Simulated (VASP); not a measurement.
Set up this calculation in VASP 6.6.1, as the native input.

- Task: single point
- Functional: PBE
- Potentials or basis: VASP PAW PBE potentials, release 64 (Ta_pv, Si)
- Cutoff: 520 eV
- k mesh: 6 × 6 × 1
- Occupations: gaussian, width 0.1 eV
- Spin: no spin polarisation
- Dipole correction: yes
- Further INCAR settings: ALGO = Normal; EDIFF = 1e-06; NBANDS = 44

The structure of Ta6Si lies in POSCAR:

```
Ta6Si
1.0
    4.6937283333      0.0000000000      0.0000000000
   -2.3468641667      4.0648879751      0.0000000000
    0.0000000000      0.0000000000     19.9881921067
Ta Si
6 1
Direct
    0.6666666667      0.3333333333      0.2001181487
    0.3333333333      0.6666666667      0.2480516125
    0.0000000000      0.0000000000      0.2959850764
    0.6666666667      0.3333333333      0.3401842440
    0.3333333333      0.6666666667      0.3819724415
    0.0000000000      0.0000000000      0.4246603225
    0.6666666667      0.3333333333      0.4674229838
```

One way to write it, as run:

INCAR

```
SYSTEM = Ta6Si
PREC = Accurate
ENCUT = 520
EDIFF = 1E-6
ISMEAR = 0
SIGMA = 0.1
LREAL = .FALSE.
LASPH = .TRUE.
NELM = 100
ALGO = Normal
ISIF = 2
LWAVE = .FALSE.
LCHARG = .TRUE.
LDIPOL = .TRUE.
IDIPOL = 3
DIPOL = 0.5 0.5 0.337
GGA = PE
LELF = .TRUE.
LVHAR = .TRUE.
LVACPOTAV = .TRUE.
NBANDS = 44
```

KPOINTS

```
Automatic mesh
0
G
  6 6 1
  0 0 0
```

Potentials or basis: VASP PAW PBE potentials, release 64 (Ta_pv, Si).

Run with:

```bash
$ cat potpaw_PBE.64/Ta_pv/POTCAR potpaw_PBE.64/Si/POTCAR > POTCAR
$ mpirun -np 1 vasp_std > vasp.out
```

It gave:

* Largest force: 2.559 eV/Å
* Band gap on the k mesh: zero (bands 35 and 36 overlap by 0.31 eV)

Caveat: spin-orbit coupling is left out, which moves the levels of the heavy elements.

Wall time 8.4 min on 1 thread of Intel(R) Xeon(R) Platinum 8259CL CPU @ 2.50GHz (Skylake/Cascade Lake), with other jobs on the host, peak memory 0.48 GiB.
